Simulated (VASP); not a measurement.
Wanted: the native input for a VASP 6.6.1 run.

```
Task                   : single point
Functional             : r2SCAN
Potentials or basis    : VASP PAW PBE potentials, release 64 (Mo_sv, Te)
Cutoff                 : 520 eV
k mesh                 : 12 × 12 × 1
Occupations            : gaussian, width 0.01 eV
Spin                   : no spin polarisation
Dipole correction      : yes
Further INCAR settings : ALGO = Normal; EDIFF = 1e-07; NBANDS = 20
```

System: Te2Mo, a slab with vacuum.

```
Mo Te
1.0
     3.63259    0.00000    0.00000
    -1.81629    3.14591    0.00000
     0.00000    0.00000   31.53418
Mo Te
1 2
Direct
  0.33333 0.66667 0.28540
  0.66667 0.33333 0.34136
  0.66667 0.33333 0.22945
```

This cell differs from its parent crystal: strain +2.0%.

One way to write it, as run:

POSCAR

```
Te2Mo
1.0
    3.6325883826      0.0000000000      0.0000000000
   -1.8162941913      3.1459138208      0.0000000000
    0.0000000000      0.0000000000     31.5341825584
Mo Te
1 2
Direct
    0.3333333333      0.6666666667      0.2854045759
    0.6666666667      0.3333333333      0.3413558521
    0.6666666667      0.3333333333      0.2294532997
```

INCAR.step1

```
SYSTEM = Te2Mo
PREC = Accurate
ENCUT = 520
ISMEAR = 0
SIGMA = 0.01
LREAL = .False.
LASPH = .True.
NELM = 80
LDIPOL = .True.
IDIPOL = 3
DIPOL = 0.5 0.5 0.285
NBANDS = 20
GGA = PE
ALGO = Normal
EDIFF = 1E-4
LWAVE = .True.
LCHARG = .False.
```

INCAR.step2

```
SYSTEM = Te2Mo
PREC = Accurate
ENCUT = 520
EDIFF = 1E-7
ISMEAR = 0
SIGMA = 0.01
LREAL = .False.
LASPH = .True.
NELM = 80
ALGO = Normal
ISIF = 2
LWAVE = .False.
LCHARG = .True.
LDIPOL = .True.
IDIPOL = 3
DIPOL = 0.5 0.5 0.285
METAGGA = R2SCAN
LMIXTAU = .True.
LELF = .True.
LVHAR = .True.
LVACPOTAV = .True.
NBANDS = 20
ISTART = 1
```

KPOINTS

```
regular mesh
0
Gamma
  12 12 1
  0 0 0
```

Potentials or basis: VASP PAW PBE potentials, release 64 (Mo_sv, Te).

The run is started by

```console
$ cat potpaw_PBE.64/Mo_sv/POTCAR potpaw_PBE.64/Te/POTCAR > POTCAR
$ cp INCAR.step1 INCAR
$ mpirun -np 1 vasp_std > vasp.out
$ cp INCAR.step2 INCAR
$ mpirun -np 1 vasp_std > vasp.out
```

It gave:

```json
{"Largest force": "0.029 eV/Å", "Band gap on the k mesh": "0.97 eV", "Ionisation potential of the upper face": "5.16 eV"}
```

Caveat: the cell differs from its parent crystal (strain +2.0%); the PAW data sets were made with another functional, which shifts forces and pressure a little; spin-orbit coupling is left out, which moves the levels of the heavy elements.

Wall time 13 min on 1 thread of Intel(R) Xeon(R) Platinum 8488C (Sapphire Rapids), on a shared host, peak memory 0.56 GiB.
